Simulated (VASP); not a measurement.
# Mo2H3 (Pm-3m) in VASP: further runs

Mo2H3 is run at these levels: PBE; tasks: relaxation of cell and atoms, single point.

Program: VASP 6.6.1. These are calculated values, not measurements. Logs are shortened: lines on timing, memory, paths and dates and some standing lists are left out, and cuts for length are marked.

### Step 1. The cell of the first run

The structure is cubic, space group Pm-3m (No. 221). Conventional cell: a = 3.466 Å, b = 3.466 Å, c = 3.466 Å, α = 90.00°, β = 90.00°, γ = 90.00°. H (site symmetry 4/mmm) has 2 Mo at 1.73 Å within 2.3 Å. Mo (site symmetry m-3m) has 12 H at 2.45 Å and 8 Mo at 3.00 Å within 3.2 Å. Within 2.3 Å of Mo (site symmetry m-3m) lie 6 H at 1.73 Å.

The cell was generated, and may not be a known phase.

### Step 2. Relaxation of cell and atoms, PBE

Input file INCAR:

```
ALGO = Normal
EDIFF = 1E-6
EDIFFG = -0.01
ENCUT = 600
GGA = PE
IBRION = 2
ISIF = 3
ISMEAR = 0
LASPH = True
LCHARG = False
LREAL = False
LWAVE = False
NELM = 100
NSW = 100
PREC = Accurate
SIGMA = 0.1
```

Input file KPOINTS:

```
k-points
0
Gamma
  12 12 12
```

Input file POSCAR:

```
Mo2H3
1.0
    3.4664818468      0.0000000000      0.0000000000
    0.0000000000      3.4664818468      0.0000000000
    0.0000000000      0.0000000000      3.4664818468
H Mo
3 2
Direct
    0.5000000000      0.0000000000      0.0000000000
    0.0000000000      0.5000000000      0.0000000000
    0.0000000000      0.0000000000      0.5000000000
    0.5000000000      0.5000000000      0.5000000000
    0.0000000000      0.0000000000      0.0000000000
```

Potentials or basis: VASP PAW PBE potentials, release 64 (H, Mo_sv).

Launch:

```sh
cat potpaw_PBE.64/H/POTCAR potpaw_PBE.64/Mo_sv/POTCAR > POTCAR
mpirun -np 1 vasp_std > vasp.out
```

OUTCAR:

```text
EDIFF = 1E-6
   EDIFFG = -0.01
   ENCUT = 600
   GGA = PE
   IBRION = 2
   ISIF = 3
   ISMEAR = 0
   LASPH = True
   LREAL = False
   NELM = 100
   NSW = 100
   PREC = Accurate

 ion  position               nearest neighbor table
   1  0.500  0.000  0.000-   5 1.73   5 1.73
   2  0.000  0.500  0.000-   5 1.73   5 1.73
   3  0.000  0.000  0.500-   5 1.73   5 1.73
   4  0.500  0.500  0.500-   5 3.00   5 3.00   5 3.00   5 3.00   5 3.00   5 3.00   5 3.00   5 3.00

   5  0.000  0.000  0.000-   1 1.73   2 1.73   3 1.73   3 1.73   2 1.73   1 1.73   4 3.00   4 3.00
                             4 3.00   4 3.00   4 3.00   4 3.00   4 3.00   4 3.00

  LATTYP: Found a simple cubic cell.
 ALAT       =     3.4664818468

  Lattice vectors:

 A1 = (   3.4664818468,   0.0000000000,   0.0000000000)
 A2 = (   0.0000000000,   3.4664818468,   0.0000000000)
 A3 = (   0.0000000000,   0.0000000000,   3.4664818468)

Analysis of symmetry for initial positions (statically):
=====================================================================
 Subroutine PRICEL returns:
 Original cell was already a primitive cell.

 Routine SETGRP: Setting up the symmetry group for a
 simple cubic supercell.

 Subroutine GETGRP returns: Found 48 space group operations
 (whereof 48 operations were pure point group operations)
 out of a pool of 48 trial point group operations.

The static configuration has the point symmetry O_h .

Analysis of symmetry for dynamics (positions and initial velocities):
=====================================================================
 Subroutine PRICEL returns:
 Original cell was already a primitive cell.

 Routine SETGRP: Setting up the symmetry group for a
 simple cubic supercell.

 Subroutine GETGRP returns: Found 48 space group operations
 (whereof 48 operations were pure point group operations)
 out of a pool of 48 trial point group operations.

The dynamic configuration has the point symmetry O_h .

 Subroutine INISYM returns: Found 48 space group operations
 (whereof 48 operations are pure point group operations),
 and found     1 'primitive' translations

----------------------------------------------------------------------------------------

                                     Primitive cell

  volume of cell :      41.6550

  direct lattice vectors                    reciprocal lattice vectors
     3.466481847  0.000000000  0.000000000     0.288476918  0.000000000  0.000000000
     0.000000000  3.466481847  0.000000000     0.000000000  0.288476918  0.000000000
     0.000000000  0.000000000  3.466481847     0.000000000  0.000000000  0.288476918

  length of vectors
     3.466481847  3.466481847  3.466481847     0.288476918  0.288476918  0.288476918

  position of ions in fractional coordinates (direct lattice)
     0.500000000  0.000000000  0.000000000
     0.000000000  0.500000000  0.000000000
     0.000000000  0.000000000  0.500000000
     0.500000000  0.500000000  0.500000000
     0.000000000  0.000000000  0.000000000

  ion indices of the primitive-cell ions
   primitive index   ion index
                 1           1
                 2           2
                 3           3
                 4           4
                 5           5

----------------------------------------------------------------------------------------

 KPOINTS: k-points

Automatic generation of k-mesh.
 Grid dimensions read from file:
 generate k-points for:   12   12   12

 Generating k-lattice:

  Cartesian coordinates                     Fractional coordinates (reciprocal lattice)
     0.024039743  0.000000000  0.000000000     0.083333333  0.000000000  0.000000000
     0.000000000  0.024039743  0.000000000     0.000000000  0.083333333  0.000000000
     0.000000000  0.000000000  0.024039743     0.000000000  0.000000000  0.083333333

  Length of vectors
     0.024039743  0.024039743  0.024039743

  Shift w.r.t. Gamma in fractional coordinates (k-lattice)
     0.000000000  0.000000000  0.000000000

 Subroutine IBZKPT returns following result:
 ===========================================

 Found     84 irreducible k-points:

 Following reciprocal coordinates:
            Coordinates               Weight
  0.000000  0.000000  0.000000      1.000000
  0.083333  0.000000  0.000000      6.000000
  0.166667  0.000000  0.000000      6.000000
  0.250000  0.000000  0.000000      6.000000
  0.333333  0.000000  0.000000      6.000000
  0.416667  0.000000  0.000000      6.000000
[... 16 lines left out ...]
  0.333333  0.333333  0.000000     12.000000
  0.416667  0.333333  0.000000     24.000000
 [... further k-points ...]
   k-points           NKPTS =     84   k-points in BZ     NKDIM =     84   number of bands    NBANDS=     19
   number of dos      NEDOS =    301   number of ions     NIONS =      5
   total plane-waves  NPLWV =  21952
   dimension x,y,z NGX =    28 NGY =   28 NGZ =   28
   dimension x,y,z NGXF=    56 NGYF=   56 NGZF=   56
   ions per type =               3   2
   NGX,Y,Z   is equivalent  to a cutoff of  13.43, 13.43, 13.43 a.u.
   NGXF,Y,Z  is equivalent  to a cutoff of  26.86, 26.86, 26.86 a.u.
 SYSTEM =  unknown system
   PREC   = accura    normal or accurate (medium, high low for compatibility)
   ISTART =      0    job   : 0-new  1-cont  2-samecut
   ICHARG =      2    charge: 1-file 2-atom 10-const
   ISPIN  =      1    spin polarized calculation?
   LNONCOLLINEAR =      F non collinear calculations
   LSORBIT =      F    spin-orbit coupling
   LASPH  =      T    aspherical Exc in radial PAW
   ENCUT  =  600.0 eV  44.10 Ry    6.64 a.u.   6.92  6.92  6.92*2*pi/ulx,y,z
   NELM   =    100;   NELMIN=  2; NELMDL= -5     # of ELM steps
   EDIFF  = 0.1E-05   stopping-criterion for ELM
   LREAL  =      F    real-space projection
   EDIFFG = -.1E-01   stopping-criterion for IOM
   NSW    =    100    number of steps for IOM
   IBRION =      2    ionic relax: 0-MD 1-quasi-New 2-CG
   NFREE  =      1    steps in history (QN), initial steepest desc. (CG)
   ISIF   =      3    stress and relaxation
   ISYM   =      2    0-nonsym 1-usesym 2-fastsym
   POTIM  = 0.5000    time-step for ionic-motion
   TEBEG  =    0.0;   TEEND  =   0.0 temperature during run
   PSTRESS=    0.0 pullay stress
   NELECT =      31.0000    total number of electrons
   NUPDOWN=      -1.0000    fix difference up-down
   EMIN   =  10.00;   EMAX   =-10.00  energy-range for DOS
   EFERMI =   0.00;   METHOD = LEGACY
   ISMEAR =     0;   SIGMA  =   0.10  broadening in eV -4-tet -1-fermi 0-gaus
   EFERMI_NEDOS =   21; number of points for ismear=-14 and -15
   IALGO  =     38    algorithm
   IMIX   =      4    mixing-type and parameters
     AMIX     =   0.40;   BMIX     =  1.00
     AMIX_MAG =   1.60;   BMIX_MAG =  1.00
  volume/ion in A,a.u.               =       8.33        56.22
  Fermi-wavevector in a.u.,A,eV,Ry     =   1.483565  2.803531 29.945933  2.200964
  Thomas-Fermi vector in A             =   2.597210
   LORBIT       =      0    0 simple, 1 ext, 2 COOP (PROOUT), +10 PAW based schemes
   GGA     = PE    functional components
   LHFCALC =     F    Hartree Fock is set to
   AEXX    =    0.0000 exact exchange contribution
   IVDW    =     0    specifies the selected vdW correction
   LEPSILON=     F    determine dielectric tensor
   LRPA    =     F    only Hartree local field effects (RPA)
 conjugate gradient relaxation of ions
 non-spin polarized calculation
 Gauss-broadening in eV      SIGMA  =   0.10
  energy-cutoff  :      600.00
  volume of cell :       41.65
 maximum number of plane-waves:      1409
 NGX is ok and might be reduce to    28

 number of electron      31.0000000 magnetization

 Free energy of the ion-electron system (eV)
  ---------------------------------------------------
  ext. energy  EPLUGINS =         0.00000000
  ---------------------------------------------------
  free energy    TOTEN  =       -29.49585058 eV

  energy without entropy =      -29.48160924  energy(sigma->0) =      -29.48872991

 E-fermi :  10.1374     XC(G=0): -12.5325

 val. band max:       10.1224340516   @ k =   0.2500   0.0833   0.0000
 cond. band min:      10.1501681648   @ k =   0.2500   0.2500   0.2500
 fundamental gap:      0.0277341132
 Fermi energy:        10.1374314773

 k-point     1 :       0.0000    0.0000    0.0000
  band No.  band energies     occupation
      1     -51.2030      2.00000
      2     -50.9419      2.00000
      3     -25.3728      2.00000
      4     -25.3728      2.00000
      5     -25.3728      2.00000
      6     -24.9387      2.00000
[... 11 lines left out ...]
     18      12.4127      0.00000
     19      12.4127      0.00000

 k-point     2 :       0.0833    0.0000    0.0000
  band No.  band energies     occupation
      1     -51.2012      2.00000
      2     -50.9428      2.00000
      3     -25.3744      2.00000
      4     -25.3655      2.00000
      5     -25.3655      2.00000
      6     -24.9560      2.00000
[... 11 lines left out ...]
     18      12.0351      0.00000
     19      12.3285      0.00000

 k-point     3 :       0.1667    0.0000    0.0000
  band No.  band energies     occupation
      1     -51.1962      2.00000
      2     -50.9453      2.00000
      3     -25.3774      2.00000
      4     -25.3442      2.00000
      5     -25.3442      2.00000
      6     -25.0043      2.00000
[... 11 lines left out ...]
     18      11.2907      0.00000
     19      12.0880      0.00000

 k-point     4 :       0.2500    0.0000    0.0000
  band No.  band energies     occupation
      1     -51.1890      2.00000
      2     -50.9490      2.00000
      3     -25.3770      2.00000
      4     -25.3110      2.00000
      5     -25.3110      2.00000
      6     -25.0744      2.00000
[... 407 lines left out ...]
     18      11.4147      0.00000
     19      11.9048      0.00000

 k-point    23 :       0.3333    0.3333    0.0000
  band No.  band energies     occupation
      1     -51.1728      2.00000
      2     -50.9510      2.00000
      3     -25.5328      2.00000
      4     -25.4327      2.00000
      5     -25.2197      2.00000
      6     -25.0711      2.00000
[... 11 lines left out ...]
     18      11.4757      0.00000
     19      12.3264      0.00000

 k-point    24 :       0.4167    0.3333    0.0000
  band No.  band energies     occupation
      1     -51.1706      2.00000
      2     -50.9506      2.00000
      3     -25.5455      2.00000
      4     -25.4936      2.00000
      5     -25.2030      2.00000
      6     -25.0841      2.00000
[... 11 lines left out ...]
     18      11.6422      0.00000
     19      12.0035      0.00000

 [... further k-points ...]

------------------------ aborting loop because EDIFF is reached ----------------------------------------

  FORCE on cell =-STRESS in cart. coord.  units (eV):
  Direction    XX          YY          ZZ          XY          YZ          ZX
  --------------------------------------------------------------------------------------
  -------------------------------------------------------------------------------------
  Total        0.0301100      0.0301100      0.0301100      0.0000000      0.0000000      0.0000000
  in kB        1.1581222      1.1581222      1.1581222      0.0000000      0.0000000      0.0000000
  external PRESSURE =       1.1581222 kB  Pullay stress =       0.0000000 kB

 VOLUME and BASIS-vectors are now :
 -----------------------------------------------------------------------------
  energy-cutoff  :      600.00
  volume of cell :       41.65
      direct lattice vectors                 reciprocal lattice vectors
     3.466481847  0.000000000  0.000000000     0.288476918  0.000000000  0.000000000
     0.000000000  3.466481847  0.000000000     0.000000000  0.288476918  0.000000000
     0.000000000  0.000000000  3.466481847     0.000000000  0.000000000  0.288476918

 POSITION                                       TOTAL-FORCE (eV/Angst)
 -----------------------------------------------------------------------------------
      1.73324      0.00000      0.00000         0.000000      0.000000      0.000000
      0.00000      1.73324      0.00000         0.000000      0.000000      0.000000
      0.00000      0.00000      1.73324         0.000000      0.000000      0.000000
      1.73324      1.73324      1.73324         0.000000      0.000000      0.000000
      0.00000      0.00000      0.00000         0.000000      0.000000      0.000000
 -----------------------------------------------------------------------------------
    total drift:                                0.000000      0.000000      0.000000

  FREE ENERGIE OF THE ION-ELECTRON SYSTEM (eV)
  ---------------------------------------------------
  free  energy   TOTEN  =       -29.4958505843 eV

  energy  without entropy=      -29.4816092362  energy(sigma->0) =      -29.48872991

 reached required accuracy - stopping structural energy minimisation
```

Run time: 26 s. Hardware: 1 thread of Intel Xeon 8481C, shared host; peak memory 0.21 GiB.

What came out:

- Free energy: -29.4959 eV
- Pressure after relaxing: 0.1 GPa
- Band gap on the k mesh: zero (an odd number of electrons rules out a gap without spin polarisation)

Final structure:
```cif
data_structure
_symmetry_space_group_name_H-M 'P 1'
_symmetry_Int_Tables_number 1
_cell_length_a 3.4665
_cell_length_b 3.4665
_cell_length_c 3.4665
_cell_angle_alpha 90.000
_cell_angle_beta 90.000
_cell_angle_gamma 90.000
_cell_volume 41.65
loop_
_atom_site_label
_atom_site_type_symbol
_atom_site_fract_x
_atom_site_fract_y
_atom_site_fract_z
_atom_site_occupancy
H1 H 0.50000 0.00000 0.00000 1
H2 H 0.00000 0.50000 0.00000 1
H3 H 0.00000 0.00000 0.50000 1
Mo1 Mo 0.50000 0.50000 0.50000 1
Mo2 Mo 0.00000 0.00000 0.00000 1
```

Caveat: the relaxation stopped at its first step, so nothing moved; an odd number of electrons without spin polarisation forces a metal; a magnetic or distorted state may lie lower.

### Step 3. Relaxation of cell and atoms, PBE

This run uses another cell than the first one, of 8.36 Å³/atom.

Input file INCAR:

```
PREC = Accurate
ENCUT = 600
EDIFF = 1E-6
ISMEAR = 0
SIGMA = 0.1
LREAL = F
LASPH = T
NELM = 80
ALGO = Normal
ISIF = 3
LWAVE = F
LCHARG = F
GGA = PE
IBRION = 2
NSW = 90
EDIFFG = -0.04
```

Input file KPOINTS:

```
regular mesh
0
Gamma
  6 6 6
```

POSCAR: that of step 2 with these lines changed.

```diff
@@ -2,5 +2,5 @@
 1.0
-    3.4664818468      0.0000000000      0.0000000000
-    0.0000000000      3.4664818468      0.0000000000
-    0.0000000000      0.0000000000      3.4664818468
+    3.4703444451      0.0000000000      0.0000000000
+    0.0000000000      3.4703444451      0.0000000000
+    0.0000000000      0.0000000000      3.4703444451
 H Mo
```

Potentials or basis: VASP PAW PBE potentials, release 64 (H, Mo_sv).

Launch:

```sh
cat potpaw_PBE.64/H/POTCAR potpaw_PBE.64/Mo_sv/POTCAR > POTCAR
mpirun -np 1 vasp_std > vasp.out
```

Wall time 9.6 s (1 thread of Intel Xeon 8481C, shared host); peak memory 0.16 GiB.

The run converged. Its results:

- Free energy: -29.4839 eV
- Pressure after relaxing: -0.4 GPa
- Band gap on the k mesh: zero (an odd number of electrons rules out a gap without spin polarisation)

Final structure:
```
H Mo
1.0
     3.47034    0.00000    0.00000
     0.00000    3.47034    0.00000
     0.00000    0.00000    3.47034
H Mo
3 2
Direct
  0.50000 0.00000 0.00000
  0.00000 0.50000 0.00000
  0.00000 0.00000 0.50000
  0.50000 0.50000 0.50000
  0.00000 0.00000 0.00000
```

Levels at points of the mesh, in eV from the Fermi level:
```tsv
k point	band 11	band 12	band 13	band 14	band 15	band 16	band 17	band 18	band 19
(0.00, 0.00, 0.00)	-8.23	-1.53	-1.53	-1.53	-0.53	-0.53	2.18	2.18	2.18
(0.50, 0.00, 0.00)	-6.77	-2.41	-1.29	-1.29	-1.17	-1.17	0.05	0.12	0.77
(0.50, 0.50, 0.00)	-4.83	-4.83	-3.16	-3.16	-0.49	0.20	0.59	1.05	2.70
(0.50, 0.50, 0.50)	-5.69	-3.17	-3.17	-3.17	0.27	0.27	1.15	1.15	2.63
```

Caveat: the relaxation stopped at its first step, so nothing moved; an odd number of electrons without spin polarisation forces a metal; a magnetic or distorted state may lie lower.

### Step 4. Single point, PBE

Input file INCAR:

```
  PREC = Accurate
  ENCUT = 520
  EDIFF = 1E-6
  ISMEAR = 0
  SIGMA = 0.1
  LREAL = False
  LASPH = True
  NELM = 80
  ALGO = Normal
  ISIF = 2
  LWAVE = False
  LCHARG = True
  GGA = PE
  LELF = True
  LVHAR = True
  NBANDS = 24
```

Input file KPOINTS:

```
Automatic mesh
0
Gamma
  12 12 12
```

POSCAR: that of step 3 with these lines changed.

```diff
@@ -2,5 +2,5 @@
 1.0
-    3.4703444451      0.0000000000      0.0000000000
-    0.0000000000      3.4703444451      0.0000000000
-    0.0000000000      0.0000000000      3.4703444451
+    3.4656691877      0.0000000000      0.0000000000
+    0.0000000000      3.4656691877      0.0000000000
+    0.0000000000      0.0000000000      3.4656691877
 H Mo
```

Launch:

```sh
cat potpaw_PBE.64/H/POTCAR potpaw_PBE.64/Mo_sv/POTCAR > POTCAR
mpirun -np 1 vasp_std > vasp.out
```

Run time: 29 s. Hardware: 1 thread of Intel Xeon 8481C, shared host; peak memory 0.2 GiB.

It converged, with:

| Property | Result |
| --- | --- |
| Free energy | -29.4946 eV |
| Pressure | 0.3 GPa |
| Band gap on the k mesh | zero (an odd number of electrons rules out a gap without spin polarisation) |

Levels at points of the mesh, in eV from the Fermi level:
```tsv
k point	band 11	band 12	band 13	band 14	band 15	band 16	band 17	band 18	band 19	band 20
(0.00, 0.00, 0.00)	-8.18	-1.46	-1.46	-1.46	-0.45	-0.45	2.28	2.28	2.28	5.38
(0.50, 0.00, 0.00)	-6.71	-2.34	-1.22	-1.22	-1.09	-1.09	0.13	0.20	0.85	1.47
(0.50, 0.50, 0.00)	-4.75	-4.75	-3.09	-3.09	-0.41	0.28	0.68	1.14	2.79	2.79
(0.50, 0.50, 0.50)	-5.63	-3.10	-3.10	-3.10	0.35	0.35	1.24	1.24	2.72	2.72
```

Caveat: an odd number of electrons without spin polarisation forces a metal; a magnetic or distorted state may lie lower.

### Step 5. Summary

```csv
task,cell,k mesh,cutoff (eV),gap on the mesh (eV),pressure (GPa)
relaxation of cell and atoms,"relaxed from a = 3.466 Å, 5 atoms",12 × 12 × 12,600,none,0.1
relaxation of cell and atoms,"relaxed from a = 3.470 Å, 5 atoms",6 × 6 × 6,600,none,-0.4
single point,"a = 3.466 Å, 5 atoms",12 × 12 × 12,520,none,0.3
```

Alike in all rows: level PBE; potentials or basis VASP PAW PBE potentials, release 64 (H, Mo_sv); no spin polarisation; smearing gaussian 0.1 eV.

Caveats: an odd number of electrons without spin polarisation forces a metal; a magnetic or distorted state may lie lower; the relaxation stopped at its first step, so nothing moved (at least some runs).

Absolute energies hang on the potentials; compare differences alone.

The gap in the log of VASP goes by the Fermi energy; the results here count the filled bands.